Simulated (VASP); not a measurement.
# MgSi3N2 (Fmmm) in VASP: notebook

The runs below take MgSi3N2 through single point, relaxation of cell and atoms, with PBE.

Program: VASP 6.6.1. These are calculated values, not measurements. Logs are shortened: lines on timing, memory, paths and dates and some standing lists are left out, and cuts for length are marked.

## (1) The cell of the first run

The structure is orthorhombic, space group Fmmm (No. 69). The conventional cell has a = 5.070 Å, b = 6.702 Å, c = 9.669 Å, α = 90.00°, β = 90.00°, γ = 90.00°. Within 3.4 Å of Mg (site symmetry mmm) lie 10 Si at 2.54 to 3.35 Å and 4 N at 2.94 Å. Si (site symmetry mm2) has 2 N at 1.73 Å and 1 Si at 1.99 Å within 2.3 Å. Si (site symmetry mmm) has 2 Si at 1.99 Å and 2 Mg at 2.54 Å within 2.6 Å. N (site symmetry 2/m) has 2 Si at 1.73 Å within 2.3 Å.

The cell was generated, and may not be a known phase.

## (2) Single point, PBE

File INCAR:

```
SYSTEM = MgSi3N2
PREC     = Accurate       ! precision mode
ENCUT    = 520            ! plane-wave cutoff, eV
EDIFF    = 1E-7           ! SCF threshold, eV
ISMEAR   = 0              ! smearing method
SIGMA    = 0.1            ! smearing width, eV
LREAL    = .False.        ! projectors in reciprocal space
LASPH    = .True.         ! aspherical terms in the spheres
NELM     = 100            ! most SCF steps
ALGO     = Normal         ! electronic algorithm
ISIF     = 2              ! what is computed and relaxed
LWAVE    = .False.        ! write WAVECAR
LCHARG   = .False.        ! write CHGCAR
GGA      = PE             ! functional
NBANDS   = 21             ! bands
```

File KPOINTS:

```
Automatic mesh
0
Gamma
  6 6 6
  0 0 0
```

File POSCAR:

```
MgSi3N2
1.0
    0.0000000000      3.3509905500      4.8346786500
    2.5350114900      0.0000000000      4.8346786500
    2.5350114900      3.3509905500      0.0000000000
Mg Si N
1 3 2
Direct
    0.0000000000      0.0000000000      0.0000000000
    0.2940864000      0.2940864000      0.7059136000
    0.7059136000      0.7059136000      0.2940864000
    0.5000000000      0.5000000000      0.5000000000
    0.0000000000      0.5000000000      0.5000000000
    0.5000000000      0.0000000000      0.0000000000
```

Potentials or basis: VASP PAW PBE potentials, release 64 (Mg, Si, N).

Started as:

```console
> cat potpaw_PBE.64/Mg/POTCAR potpaw_PBE.64/Si/POTCAR potpaw_PBE.64/N/POTCAR > POTCAR
> mpirun -np 1 vasp_std > vasp.out
```

OUTCAR:

```text
SYSTEM = MgSi3N2
   PREC = Accurate
   ENCUT = 520
   EDIFF = 1E-7
   ISMEAR = 0
   LREAL = .False.
   LASPH = .True.
   NELM = 100
   ISIF = 2
   GGA = PE

 ion  position               nearest neighbor table
   1  0.000  0.000  0.000-   4 2.54   4 2.54   2 2.84   3 2.84   2 3.22   3 3.22   2 3.22   3 3.22
                             4 3.35   4 3.35
   2  0.294  0.294  0.706-   5 1.73   6 1.73   4 1.99   3 2.67   3 2.67   1 2.84   1 3.22   1 3.22

   3  0.706  0.706  0.294-   5 1.73   6 1.73   4 1.99   2 2.67   2 2.67   1 2.84   1 3.22   1 3.22

   4  0.500  0.500  0.500-   2 1.99   3 1.99   1 2.54   1 2.54   1 3.35   1 3.35
   5  0.000  0.500  0.500-   2 1.73   3 1.73
   6  0.500  0.000  0.000-   2 1.73   3 1.73

  LATTYP: Found a face centered orthorhombic cell.
 ALAT       =     5.0700229800
 B/A-ratio  =     1.3218837718
 C/A-ratio  =     1.9071624208

  Lattice vectors:

 A1 = (   0.0000000000,   3.3509905500,   4.8346786500)
 A2 = (   2.5350114900,   0.0000000000,   4.8346786500)
 A3 = (   2.5350114900,   3.3509905500,   0.0000000000)

Analysis of symmetry for initial positions (statically):
=====================================================================
 Subroutine PRICEL returns:
 Original cell was already a primitive cell.

 Routine SETGRP: Setting up the symmetry group for a
 face centered orthorhombic supercell.

 Subroutine GETGRP returns: Found  8 space group operations
 (whereof  8 operations were pure point group operations)
 out of a pool of  8 trial point group operations.

The static configuration has the point symmetry D_2h.

Analysis of symmetry for dynamics (positions and initial velocities):
=====================================================================
 Subroutine PRICEL returns:
 Original cell was already a primitive cell.

 Routine SETGRP: Setting up the symmetry group for a
 face centered orthorhombic supercell.

 Subroutine GETGRP returns: Found  8 space group operations
 (whereof  8 operations were pure point group operations)
 out of a pool of  8 trial point group operations.

The dynamic configuration has the point symmetry D_2h.

 Subroutine INISYM returns: Found  8 space group operations
 (whereof  8 operations are pure point group operations),
 and found     1 'primitive' translations

----------------------------------------------------------------------------------------

                                     Primitive cell

  volume of cell :      82.1393

  direct lattice vectors                    reciprocal lattice vectors
     0.000000000  3.350990550  4.834678650    -0.197237765  0.149209612  0.103419490
     2.535011490  0.000000000  4.834678650     0.197237765 -0.149209612  0.103419490
     2.535011490  3.350990550  0.000000000     0.197237765  0.149209612 -0.103419490

  length of vectors
     5.882453172  5.458974345  4.201835423     0.268070579  0.268070579  0.268070579

  position of ions in fractional coordinates (direct lattice)
     0.000000000  0.000000000  0.000000000
     0.294086400  0.294086400  0.705913600
     0.705913600  0.705913600  0.294086400
     0.500000000  0.500000000  0.500000000
     0.000000000  0.500000000  0.500000000
     0.500000000  0.000000000  1.000000000

  ion indices of the primitive-cell ions
   primitive index   ion index
                 1           1
                 2           2
                 3           3
                 4           4
                 5           5
                 6           6

----------------------------------------------------------------------------------------

 KPOINTS: Automatic mesh

Automatic generation of k-mesh.
 Grid dimensions read from file:
 generate k-points for:    6    6    6

 Generating k-lattice:

  Cartesian coordinates                     Fractional coordinates (reciprocal lattice)
    -0.032872961  0.024868269  0.017236582     0.166666667  0.000000000  0.000000000
     0.032872961 -0.024868269  0.017236582     0.000000000  0.166666667  0.000000000
     0.032872961  0.024868269 -0.017236582     0.000000000  0.000000000  0.166666667

  Length of vectors
     0.044678430  0.044678430  0.044678430

  Shift w.r.t. Gamma in fractional coordinates (k-lattice)
     0.000000000  0.000000000  0.000000000

 Subroutine IBZKPT returns following result:
 ===========================================

 Found     46 irreducible k-points:

 Following reciprocal coordinates:
            Coordinates               Weight
  0.000000  0.000000  0.000000      1.000000
  0.166667 -0.000000 -0.000000      8.000000
  0.333333 -0.000000 -0.000000      8.000000
  0.500000 -0.000000 -0.000000      4.000000
  0.166667  0.166667  0.000000      2.000000
  0.333333  0.166667 -0.000000      8.000000
[... 16 lines left out ...]
 -0.166667  0.166667  0.166667      8.000000
  0.500000  0.333333  0.166667      4.000000
 [... further k-points ...]
   k-points           NKPTS =     46   k-points in BZ     NKDIM =     46   number of bands    NBANDS=     21
   number of dos      NEDOS =    301   number of ions     NIONS =      6
   total plane-waves  NPLWV =  64512
   dimension x,y,z NGX =    48 NGY =   42 NGZ =   32
   dimension x,y,z NGXF=    96 NGYF=   84 NGZF=   64
   ions per type =               1   3   2
   NGX,Y,Z   is equivalent  to a cutoff of  13.57, 12.79, 12.66 a.u.
   NGXF,Y,Z  is equivalent  to a cutoff of  27.13, 25.58, 25.32 a.u.
 SYSTEM =  MgSi3N2
   PREC   = accura    normal or accurate (medium, high low for compatibility)
   ISTART =      0    job   : 0-new  1-cont  2-samecut
   ICHARG =      2    charge: 1-file 2-atom 10-const
   ISPIN  =      1    spin polarized calculation?
   LNONCOLLINEAR =      F non collinear calculations
   LSORBIT =      F    spin-orbit coupling
   LASPH  =      T    aspherical Exc in radial PAW
   ENCUT  =  520.0 eV  38.22 Ry    6.18 a.u.  10.94 10.15  7.81*2*pi/ulx,y,z
   NELM   =    100;   NELMIN=  2; NELMDL= -5     # of ELM steps
   EDIFF  = 0.1E-06   stopping-criterion for ELM
   LREAL  =      F    real-space projection
   EDIFFG = 0.1E-05   stopping-criterion for IOM
   NSW    =      0    number of steps for IOM
   IBRION =     -1    ionic relax: 0-MD 1-quasi-New 2-CG
   NFREE  =      0    steps in history (QN), initial steepest desc. (CG)
   ISIF   =      2    stress and relaxation
   ISYM   =      2    0-nonsym 1-usesym 2-fastsym
   POTIM  = 0.5000    time-step for ionic-motion
   TEBEG  =    0.0;   TEEND  =   0.0 temperature during run
   PSTRESS=    0.0 pullay stress
   NELECT =      24.0000    total number of electrons
   NUPDOWN=      -1.0000    fix difference up-down
   EMIN   =  10.00;   EMAX   =-10.00  energy-range for DOS
   EFERMI =   0.00;   METHOD = LEGACY
   ISMEAR =     0;   SIGMA  =   0.10  broadening in eV -4-tet -1-fermi 0-gaus
   EFERMI_NEDOS =   21; number of points for ismear=-14 and -15
   IALGO  =     38    algorithm
   IMIX   =      4    mixing-type and parameters
     AMIX     =   0.40;   BMIX     =  1.00
     AMIX_MAG =   1.60;   BMIX_MAG =  1.00
  volume/ion in A,a.u.               =      13.69        92.38
  Fermi-wavevector in a.u.,A,eV,Ry     =   1.086330  2.052866 16.056402  1.180112
  Thomas-Fermi vector in A             =   2.222464
   LORBIT       =      0    0 simple, 1 ext, 2 COOP (PROOUT), +10 PAW based schemes
   GGA     = PE    functional components
   LHFCALC =     F    Hartree Fock is set to
   AEXX    =    0.0000 exact exchange contribution
   IVDW    =     0    specifies the selected vdW correction
   LEPSILON=     F    determine dielectric tensor
   LRPA    =     F    only Hartree local field effects (RPA)
 non-spin polarized calculation
 Gauss-broadening in eV      SIGMA  =   0.10
  energy-cutoff  :      520.00
  volume of cell :       82.14
 maximum number of plane-waves:      2232
 NGX is ok and might be reduce to    48

 number of electron      24.0000001 magnetization

 Free energy of the ion-electron system (eV)
  ---------------------------------------------------
  ext. energy  EPLUGINS =         0.00000000
  ---------------------------------------------------
  free energy    TOTEN  =       -29.00079130 eV

  energy without entropy =      -28.97711300  energy(sigma->0) =      -28.98895215

 E-fermi :   6.5236     XC(G=0): -10.2719

 val. band max:        6.5227981603   @ k =   0.5000   0.0000   0.3333
 cond. band min:       6.5290896967   @ k =  -0.3333   0.1667   0.0000
 fundamental gap:      0.0062915364
 Fermi energy:         6.5236178107

 k-point     1 :       0.0000    0.0000    0.0000
  band No.  band energies     occupation
      1     -10.5404      2.00000
      2      -7.7425      2.00000
      3      -2.9837      2.00000
      4      -2.7524      2.00000
      5      -0.4649      2.00000
      6       0.1668      2.00000
[... 13 lines left out ...]
     20      13.6958      0.00000
     21      14.9210      0.00000

 k-point     2 :       0.1667   -0.0000   -0.0000
  band No.  band energies     occupation
      1     -10.3757      2.00000
      2      -7.9454      2.00000
      3      -3.3538      2.00000
      4      -2.5075      2.00000
      5      -0.5896      2.00000
      6       0.2583      2.00000
[... 13 lines left out ...]
     20      13.6191      0.00000
     21      14.6366      0.00000

 k-point     3 :       0.3333   -0.0000   -0.0000
  band No.  band energies     occupation
      1      -9.9090      2.00000
      2      -8.4993      2.00000
      3      -3.6688      2.00000
      4      -2.4911      2.00000
      5      -0.8212      2.00000
      6       0.5903      2.00000
[... 13 lines left out ...]
     20      13.2210      0.00000
     21      14.2377      0.00000

 k-point     4 :       0.5000   -0.0000   -0.0000
  band No.  band energies     occupation
      1      -9.2499      2.00000
      2      -9.2066      2.00000
      3      -3.7693      2.00000
      4      -2.5436      2.00000
      5      -0.8813      2.00000
      6       0.4859      2.00000
[... 13 lines left out ...]
     20      13.4934      0.00000
     21      14.2170      0.00000

 k-point     5 :       0.1667    0.1667    0.0000
  band No.  band energies     occupation
      1     -10.5132      2.00000
      2      -7.7462      2.00000
      3      -3.7521      2.00000
      4      -1.9672      2.00000
      5      -0.4465      2.00000
      6       0.2091      2.00000
[... 13 lines left out ...]
     20      13.3812      0.00000
     21      13.9465      0.00000

 k-point     6 :       0.3333    0.1667   -0.0000
  band No.  band energies     occupation
      1     -10.3295      2.00000
      2      -7.9562      2.00000
      3      -4.0378      2.00000
      4      -1.8468      2.00000
      5      -0.7848      2.00000
      6       0.6418      2.00000
[... 13 lines left out ...]
     20      13.0917      0.00000
     21      14.3217      0.00000

 k-point     7 :       0.5000    0.1667   -0.0000
  band No.  band energies     occupation
      1      -9.8606      2.00000
      2      -8.5243      2.00000
      3      -4.0467      2.00000
      4      -2.1178      2.00000
      5      -1.1606      2.00000
      6       1.0569      2.00000
[... 13 lines left out ...]
     20      13.6574      0.00000
     21      13.7259      0.00000
[... 291 lines left out ...]
      1     -10.2787      2.00000
      2      -7.9931      2.00000
      3      -3.7139      2.00000
      4      -2.2249      2.00000
      5      -0.7792      2.00000
      6       0.7581      2.00000
[... 13 lines left out ...]
     20      12.7712      0.00000
     21      14.9488      0.00000

 k-point    21 :       0.5000    0.1667    0.1667
  band No.  band energies     occupation
      1      -9.8934      2.00000
      2      -8.3780      2.00000
      3      -3.9893      2.00000
      4      -2.5702      2.00000
      5      -0.5678      2.00000
      6       0.4983      2.00000
[... 13 lines left out ...]
     20      13.2109      0.00000
     21      14.6749      0.00000

 k-point    22 :      -0.3333    0.1667    0.1667
  band No.  band energies     occupation
      1      -9.3087      2.00000
      2      -9.0087      2.00000
      3      -4.1269      2.00000
      4      -2.7381      2.00000
      5      -0.3581      2.00000
      6       0.5698      2.00000
[... 13 lines left out ...]
     20      13.1598      0.00000
     21      13.4061      0.00000

 k-point    23 :      -0.1667    0.1667    0.1667
  band No.  band energies     occupation
      1      -9.6684      2.00000
      2      -8.6809      2.00000
      3      -3.9830      2.00000
      4      -2.7375      2.00000
      5      -0.2034      2.00000
      6       0.6240      2.00000
[... 13 lines left out ...]
     20      13.2269      0.00000
     21      13.9221      0.00000

 k-point    24 :       0.5000    0.3333    0.1667
  band No.  band energies     occupation
      1     -10.2269      2.00000
      2      -8.0133      2.00000
      3      -4.0528      2.00000
      4      -2.2330      2.00000
      5      -0.7421      2.00000
      6       0.6130      2.00000
[... 13 lines left out ...]
     20      12.7241      0.00000
     21      14.2383      0.00000

 [... further k-points ...]
[... 5 lines left out ...]
  --------------------------------------------------------------------------------------
  -------------------------------------------------------------------------------------
  Total        7.7729091     -6.2013437     26.9212911     -0.0000000      0.0000000      0.0000000
  in kB      151.6154395   -120.9610768    525.1165708     -0.0000000      0.0000000      0.0000000
  external PRESSURE =     185.2569778 kB  Pullay stress =       0.0000000 kB

 VOLUME and BASIS-vectors are now :
 -----------------------------------------------------------------------------
  energy-cutoff  :      520.00
  volume of cell :       82.14
      direct lattice vectors                 reciprocal lattice vectors
     0.000000000  3.350990550  4.834678650    -0.197237765  0.149209612  0.103419490
     2.535011490  0.000000000  4.834678650     0.197237765 -0.149209612  0.103419490
     2.535011490  3.350990550  0.000000000     0.197237765  0.149209612 -0.103419490

 POSITION                                       TOTAL-FORCE (eV/Angst)
 -----------------------------------------------------------------------------------
      0.00000      0.00000      0.00000         0.000000     -0.000000      0.000000
      2.53501      3.35099      2.84363         0.000000     -0.000000     -4.198553
      2.53501      3.35099      6.82573         0.000000     -0.000000      4.198553
      2.53501      3.35099      4.83468        -0.000000     -0.000000      0.000000
      2.53501      1.67550      2.41734        -0.000000      0.000000      0.000000
      0.00000      1.67550      2.41734         0.000000      0.000000      0.000000
 -----------------------------------------------------------------------------------
    total drift:                                0.000000      0.000000      0.000000

  FREE ENERGIE OF THE ION-ELECTRON SYSTEM (eV)
  ---------------------------------------------------
  free  energy   TOTEN  =       -29.0007912988 eV

  energy  without entropy=      -28.9771130001  energy(sigma->0) =      -28.98895215
```

It took 58 s on 1 thread of Intel Xeon 6975P-C (Granite Rapids), shared host; peak memory 0.27 GiB.

What came out:

* Free energy: -29.0008 eV
* Pressure: 18.5 GPa
* Largest force: 4.199 eV/Å
* Band gap on the k mesh: zero (bands 12 and 13 overlap by 0.92 eV)

Forces in eV/Å, atoms in the order of the input:
```
Mg   0.000  0.000  0.000
Si   0.000  0.000 -4.199
Si   0.000  0.000  4.199
Si   0.000  0.000  0.000
N    0.000  0.000  0.000
N    0.000  0.000  0.000
```

Stress tensor (GPa, compression positive):
```
 15.16   0.00   0.00
  0.00 -12.10   0.00
  0.00   0.00  52.51
```

Caveat: the stress differs along the axes, from -12 to 53 GPa; forces of over 1 eV/Å act on the atoms, so gaps and moduli don't describe the material at rest.

(Continued in part 2 of 2.)

The gap in the log of VASP goes by the Fermi energy; the results here count the filled bands.